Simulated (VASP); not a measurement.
# TiH (P4_2/mmc) in VASP: relaxation of volume and atoms at fixed shape with LDA

Aim: the relaxation of volume and atoms at fixed shape of TiH with LDA.

Everything below comes from runs of VASP 6.6.1. Logs are shortened: lines on timing, memory, paths and dates and some standing lists are left out, and cuts for length are marked.

### Step 1. The cell of the first run

The structure is tetragonal, space group P4_2/mmc (No. 131). Conventional cell: a = 2.947 Å, b = 2.947 Å, c = 4.568 Å, α = 90.00°, β = 90.00°, γ = 90.00°. Ti (site symmetry mmm) has 4 H at 1.86 Å within 2.5 Å. H (site symmetry -4m2) has 4 Ti at 1.86 Å and 2 H at 2.28 Å within 2.5 Å.

### Step 2. Relaxation of volume and atoms at fixed shape, LDA

The input, INCAR:

```
ALGO     = Normal         # electronic algorithm
EDIFF    = 1E-7           # SCF threshold, eV
EDIFFG   = -0.01          # ionic threshold
ENCUT    = 500            # plane-wave cutoff, eV
GGA      = CA             # functional
GGA_COMPAT= False        
IBRION   = 2              # ionic algorithm
ISIF     = 8              # what is computed and relaxed
ISMEAR   = -1             # smearing method
LASPH    = True           # aspherical terms in the spheres
LCHARG   = False          # write CHGCAR
LREAL    = False          # projectors in reciprocal space
LWAVE    = False          # write WAVECAR
NELM     = 120            # most SCF steps
NELMIN   = 4            
NSW      = 60             # ionic steps
PREC     = Accurate       # precision mode
SIGMA    = 0.02           # smearing width, eV
```

The input, KPOINTS:

```
k-points
0
Gamma
  6 6 4
```

The input, POSCAR:

```
TiH
1.0
    2.9474928500      0.0000000000      0.0000000000
    0.0000000000      2.9474928500      0.0000000000
    0.0000000000      0.0000000000      4.5681404800
Ti H
2 2
Direct
    0.5000000000      0.0000000000      0.5000000000
    0.0000000000      0.5000000000      0.0000000000
    0.0000000000      0.0000000000      0.2500000000
    0.0000000000      0.0000000000      0.7500000000
```

Potentials or basis: VASP PAW LDA potentials, release 64 (Ti_sv, H).

Started as:

```sh
$ cat potpaw_LDA.64/Ti_sv/POTCAR potpaw_LDA.64/H/POTCAR > POTCAR
$ mpirun -np 1 vasp_std > vasp.out
```

OUTCAR:

```text
EDIFF = 1E-7
   EDIFFG = -0.01
   ENCUT = 500
   GGA = CA
   IBRION = 2
   ISIF = 8
   ISMEAR = -1
   LASPH = True
   LREAL = False
   NELM = 120
   NELMIN = 4
   NSW = 60
   PREC = Accurate

 ion  position               nearest neighbor table
   1  0.500  0.000  0.500-   3 1.86   4 1.86   3 1.86   4 1.86
   2  0.000  0.500  0.000-   3 1.86   4 1.86   3 1.86   4 1.86
   3  0.000  0.000  0.250-   1 1.86   2 1.86   2 1.86   1 1.86
   4  0.000  0.000  0.750-   1 1.86   2 1.86   2 1.86   1 1.86

  LATTYP: Found a simple tetragonal cell.
 ALAT       =     2.9474928500
 C/A-ratio  =     1.5498393762

  Lattice vectors:

 A1 = (   2.9474928500,   0.0000000000,   0.0000000000)
 A2 = (   0.0000000000,   2.9474928500,   0.0000000000)
 A3 = (   0.0000000000,   0.0000000000,   4.5681404800)

Analysis of symmetry for initial positions (statically):
=====================================================================
 Subroutine PRICEL returns:
 Original cell was already a primitive cell.

 Routine SETGRP: Setting up the symmetry group for a
 simple tetragonal supercell.

 Subroutine GETGRP returns: Found 16 space group operations
 (whereof  8 operations were pure point group operations)
 out of a pool of 16 trial point group operations.

The static configuration has the point symmetry D_2h.
 The point group associated with its full space group is D_4h.

Analysis of symmetry for dynamics (positions and initial velocities):
=====================================================================
 Subroutine PRICEL returns:
 Original cell was already a primitive cell.

 Routine SETGRP: Setting up the symmetry group for a
 simple tetragonal supercell.

 Subroutine GETGRP returns: Found 16 space group operations
 (whereof  8 operations were pure point group operations)
 out of a pool of 16 trial point group operations.

The dynamic configuration has the point symmetry D_2h.
 The point group associated with its full space group is D_4h.

 Subroutine INISYM returns: Found 16 space group operations
 (whereof  8 operations are pure point group operations),
 and found     1 'primitive' translations

----------------------------------------------------------------------------------------

                                     Primitive cell

  volume of cell :      39.6867

  direct lattice vectors                    reciprocal lattice vectors
     2.947492850  0.000000000  0.000000000     0.339271391  0.000000000  0.000000000
     0.000000000  2.947492850  0.000000000     0.000000000  0.339271391  0.000000000
     0.000000000  0.000000000  4.568140480     0.000000000  0.000000000  0.218907454

  length of vectors
     2.947492850  2.947492850  4.568140480     0.339271391  0.339271391  0.218907454

  position of ions in fractional coordinates (direct lattice)
     0.500000000  0.000000000  0.500000000
     0.000000000  0.500000000  0.000000000
     0.000000000  0.000000000  0.250000000
     0.000000000  0.000000000  0.750000000

  ion indices of the primitive-cell ions
   primitive index   ion index
                 1           1
                 2           2
                 3           3
                 4           4

----------------------------------------------------------------------------------------

 KPOINTS: k-points

Automatic generation of k-mesh.
 Grid dimensions read from file:
 generate k-points for:    6    6    4

 Generating k-lattice:

  Cartesian coordinates                     Fractional coordinates (reciprocal lattice)
     0.056545232  0.000000000  0.000000000     0.166666667  0.000000000  0.000000000
     0.000000000  0.056545232  0.000000000     0.000000000  0.166666667  0.000000000
     0.000000000  0.000000000  0.054726863     0.000000000  0.000000000  0.250000000

  Length of vectors
     0.056545232  0.056545232  0.054726863

  Shift w.r.t. Gamma in fractional coordinates (k-lattice)
     0.000000000  0.000000000  0.000000000

 Subroutine IBZKPT returns following result:
 ===========================================

 Found     30 irreducible k-points:

 Following reciprocal coordinates:
            Coordinates               Weight
  0.000000  0.000000  0.000000      1.000000
  0.166667  0.000000  0.000000      4.000000
  0.333333  0.000000  0.000000      4.000000
  0.500000  0.000000  0.000000      2.000000
  0.166667  0.166667  0.000000      4.000000
  0.333333  0.166667  0.000000      8.000000
[... 16 lines left out ...]
  0.333333  0.000000  0.500000      4.000000
  0.500000  0.000000  0.500000      2.000000
 [... further k-points ...]
   k-points           NKPTS =     30   k-points in BZ     NKDIM =     30   number of bands    NBANDS=     17
   number of dos      NEDOS =    301   number of ions     NIONS =      4
   total plane-waves  NPLWV =  20736
   dimension x,y,z NGX =    24 NGY =   24 NGZ =   36
   dimension x,y,z NGXF=    48 NGYF=   48 NGZF=   72
   ions per type =               2   2
   NGX,Y,Z   is equivalent  to a cutoff of  13.54, 13.54, 13.10 a.u.
   NGXF,Y,Z  is equivalent  to a cutoff of  27.07, 27.07, 26.20 a.u.
 SYSTEM =  unknown system
   PREC   = accura    normal or accurate (medium, high low for compatibility)
   ISTART =      0    job   : 0-new  1-cont  2-samecut
   ICHARG =      2    charge: 1-file 2-atom 10-const
   ISPIN  =      1    spin polarized calculation?
   LNONCOLLINEAR =      F non collinear calculations
   LSORBIT =      F    spin-orbit coupling
   LASPH  =      T    aspherical Exc in radial PAW
   ENCUT  =  500.0 eV  36.75 Ry    6.06 a.u.   5.37  5.37  8.33*2*pi/ulx,y,z
   NELM   =    120;   NELMIN=  4; NELMDL= -5     # of ELM steps
   EDIFF  = 0.1E-06   stopping-criterion for ELM
   LREAL  =      F    real-space projection
   EDIFFG = -.1E-01   stopping-criterion for IOM
   NSW    =     60    number of steps for IOM
   IBRION =      2    ionic relax: 0-MD 1-quasi-New 2-CG
   NFREE  =      1    steps in history (QN), initial steepest desc. (CG)
   ISIF   =      8    stress and relaxation
   ISYM   =      2    0-nonsym 1-usesym 2-fastsym
   POTIM  = 0.5000    time-step for ionic-motion
   TEBEG  =    0.0;   TEEND  =   0.0 temperature during run
   PSTRESS=    0.0 pullay stress
   NELECT =      26.0000    total number of electrons
   NUPDOWN=      -1.0000    fix difference up-down
   EMIN   =  10.00;   EMAX   =-10.00  energy-range for DOS
   EFERMI =   0.00;   METHOD = LEGACY
   ISMEAR =    -1;   SIGMA  =   0.02  broadening in eV -4-tet -1-fermi 0-gaus
   EFERMI_NEDOS =   21; number of points for ismear=-14 and -15
   IALGO  =     38    algorithm
   IMIX   =      4    mixing-type and parameters
     AMIX     =   0.40;   BMIX     =  1.00
     AMIX_MAG =   1.60;   BMIX_MAG =  1.00
  volume/ion in A,a.u.               =       9.92        66.95
  Fermi-wavevector in a.u.,A,eV,Ry     =   1.421841  2.686889 27.505961  2.021631
  Thomas-Fermi vector in A             =   2.542608
   LORBIT       =      0    0 simple, 1 ext, 2 COOP (PROOUT), +10 PAW based schemes
   GGA     = CA    functional components
   LHFCALC =     F    Hartree Fock is set to
   AEXX    =    0.0000 exact exchange contribution
   IVDW    =     0    specifies the selected vdW correction
   LEPSILON=     F    determine dielectric tensor
   LRPA    =     F    only Hartree local field effects (RPA)
 conjugate gradient relaxation of ions
 non-spin polarized calculation
  energy-cutoff  :      500.00
  volume of cell :       39.69
 maximum number of plane-waves:      1025
 NGX is ok and might be reduce to    24

--------------------------------------- Ionic step        1  -------------------------------------------

 number of electron      25.9999998 magnetization

 Free energy of the ion-electron system (eV)
  ---------------------------------------------------
  ext. energy  EPLUGINS =         0.00000000
  ---------------------------------------------------
  free energy    TOTEN  =       -25.79152074 eV

  energy without entropy =      -25.78885877  energy(sigma->0) =      -25.79018975

------------------------ aborting loop because EDIFF is reached ----------------------------------------

  FORCE on cell =-STRESS in cart. coord.  units (eV):
  Direction    XX          YY          ZZ          XY          YZ          ZX
  --------------------------------------------------------------------------------------
  -------------------------------------------------------------------------------------
  Total       -1.7567043     -1.7567043     -1.5324874     -0.0000000      0.0000000      0.0000000
  in kB      -70.9192732    -70.9192732    -61.8674928     -0.0000000      0.0000000      0.0000000
  external PRESSURE =     -67.9020131 kB  Pullay stress =       0.0000000 kB

 VOLUME and BASIS-vectors are now :
 -----------------------------------------------------------------------------
  energy-cutoff  :      500.00
  volume of cell :       39.69
      direct lattice vectors                 reciprocal lattice vectors
     2.947492850  0.000000000  0.000000000     0.339271391  0.000000000  0.000000000
     0.000000000  2.947492850  0.000000000     0.000000000  0.339271391  0.000000000
     0.000000000  0.000000000  4.568140480     0.000000000  0.000000000  0.218907454
[... 39 lines left out ...]
 POSITION                                       TOTAL-FORCE (eV/Angst)
 -----------------------------------------------------------------------------------
      1.44385      0.00000      2.23774         0.000000      0.000000     -0.000000
      0.00000      1.44385      0.00000         0.000000      0.000000     -0.000000
      2.88770      2.88770      1.11887         0.000000      0.000000     -0.000000
      0.00000      0.00000      3.35660         0.000000      0.000000      0.000000
 -----------------------------------------------------------------------------------
    total drift:                                0.000000      0.000000     -0.000000

  FREE ENERGIE OF THE ION-ELECTRON SYSTEM (eV)
  ---------------------------------------------------
  free  energy   TOTEN  =       -25.8335808246 eV

  energy  without entropy=      -25.8307187703  energy(sigma->0) =      -25.83214980

--------------------------------------- Ionic step        3  -------------------------------------------

 number of electron      26.0000005 magnetization

 Free energy of the ion-electron system (eV)
  ---------------------------------------------------
  ext. energy  EPLUGINS =         0.00000000
  ---------------------------------------------------
  free energy    TOTEN  =       -25.83534995 eV

  energy without entropy =      -25.83251795  energy(sigma->0) =      -25.83393395

 E-fermi :   7.8192     XC(G=0): -11.9693

 val. band max:        7.8138293388   @ k =   0.3333   0.0000   0.5000
 cond. band min:       7.8326768224   @ k =   0.1667   0.0000   0.5000
 fundamental gap:      0.0188474835
 Fermi energy:         7.8191580413

 k-point     1 :       0.0000    0.0000    0.0000
  band No.  band energies     occupation
      1     -48.2912      2.00000
      2     -48.1807      2.00000
      3     -25.1911      2.00000
      4     -24.7655      2.00000
      5     -24.7655      2.00000
      6     -24.6448      2.00000
[... 9 lines left out ...]
     16       9.4991      0.00000
     17      10.3606      0.00000
[... 441 lines left out ...]
 k-point    24 :       0.5000    0.0000    0.5000
  band No.  band energies     occupation
      1     -48.1915      2.00000
      2     -48.1848      2.00000
      3     -25.2985      2.00000
      4     -25.1352      2.00000
      5     -24.7536      2.00000
      6     -24.7232      2.00000
[... 9 lines left out ...]
     16       8.8060      0.00000
     17      10.6805      0.00000

 [... further k-points ...]

------------------------ aborting loop because EDIFF is reached ----------------------------------------

  FORCE on cell =-STRESS in cart. coord.  units (eV):
  Direction    XX          YY          ZZ          XY          YZ          ZX
  --------------------------------------------------------------------------------------
  -------------------------------------------------------------------------------------
  Total       -0.1394695     -0.1394695      0.2855091      0.0000000      0.0000000      0.0000000
  in kB       -5.9276786     -5.9276786     12.1345977      0.0000000      0.0000000      0.0000000
  external PRESSURE =       0.0930802 kB  Pullay stress =       0.0000000 kB

 VOLUME and BASIS-vectors are now :
 -----------------------------------------------------------------------------
  energy-cutoff  :      500.00
  volume of cell :       37.70
      direct lattice vectors                 reciprocal lattice vectors
     2.897384736  0.000000000  0.000000000     0.345138838  0.000000000  0.000000000
     0.000000000  2.897384736  0.000000000     0.000000000  0.345138838  0.000000000
     0.000000000  0.000000000  4.490480952     0.000000000  0.000000000  0.222693295

 POSITION                                       TOTAL-FORCE (eV/Angst)
 -----------------------------------------------------------------------------------
      1.44869      0.00000      2.24524         0.000000      0.000000      0.000000
      0.00000      1.44869      0.00000         0.000000      0.000000      0.000000
      0.00000      0.00000      1.12262         0.000000      0.000000      0.000000
      0.00000      0.00000      3.36786         0.000000     -0.000000     -0.000000
 -----------------------------------------------------------------------------------
    total drift:                                0.000000      0.000000     -0.000000

  FREE ENERGIE OF THE ION-ELECTRON SYSTEM (eV)
  ---------------------------------------------------
  free  energy   TOTEN  =       -25.8353499515 eV

  energy  without entropy=      -25.8325179524  energy(sigma->0) =      -25.83393395

 reached required accuracy - stopping structural energy minimisation
```

Wall time 45 s (1 thread of Intel Xeon 8481C, shared host); peak memory 0.15 GiB.

What came out:

```yaml
Free_energy: -25.8353 eV
Relaxed_volume: 9.42 Å³/atom
Relaxed_cell: a = 2.897 Å, b = 2.897 Å, c = 4.490 Å, α = 90.00°, β = 90.00°, γ = 90.00°
Space_group_after_relaxing_to_0.1_Å: P4_2/mmc (No. 131)
Energy_gained_by_relaxing: 11.0 meV/atom
Ionic_steps: 3
Pressure_after_relaxing: 0.0 GPa
Band_gap_on_the_k_mesh: zero (bands 13 and 14 overlap by 0.77 eV)
```

Step by step:
```
step  energy change (eV)  largest force (eV/Å)  pressure (GPa)  volume (Å³)
   1              0.0000                0.0000           -6.79        39.69
   2             -0.0421                0.0000            1.50        37.32
   3             -0.0438                0.0000            0.01        37.70
```

Final structure:
```xyz
4
Lattice="2.8974 0.0000 0.0000 0.0000 2.8974 0.0000 0.0000 0.0000 4.4905" Properties=species:S:1:pos:R:3 pbc="T T T"
Ti    1.4487    0.0000    2.2452
Ti    0.0000    1.4487    0.0000
H     0.0000    0.0000    1.1226
H     0.0000    0.0000    3.3679
```

Levels at points of the mesh, in eV from the Fermi level:
```csv
k point,band 9,band 10,band 11,band 12,band 13,band 14,band 15,band 16,band 17
"(0.00, 0.00, 0.00)",-9.21,-3.62,-2.80,-2.46,0.03,0.62,0.62,1.68,2.54
"(0.50, 0.00, 0.00)",-6.79,-5.21,-2.07,-0.72,-0.51,-0.14,1.42,1.59,1.79
"(0.50, 0.50, 0.00)",-6.28,-4.14,-2.68,-2.68,-1.55,2.78,3.09,3.09,3.11
"(0.00, 0.00, 0.50)",-7.26,-7.26,-1.37,-1.37,0.07,0.07,1.45,1.45,1.94
"(0.50, 0.00, 0.50)",-7.31,-4.46,-2.52,-0.13,0.23,0.23,0.57,0.99,2.86
"(0.50, 0.50, 0.50)",-5.35,-5.35,-1.85,-1.85,-0.27,-0.27,1.54,1.54,3.64
```
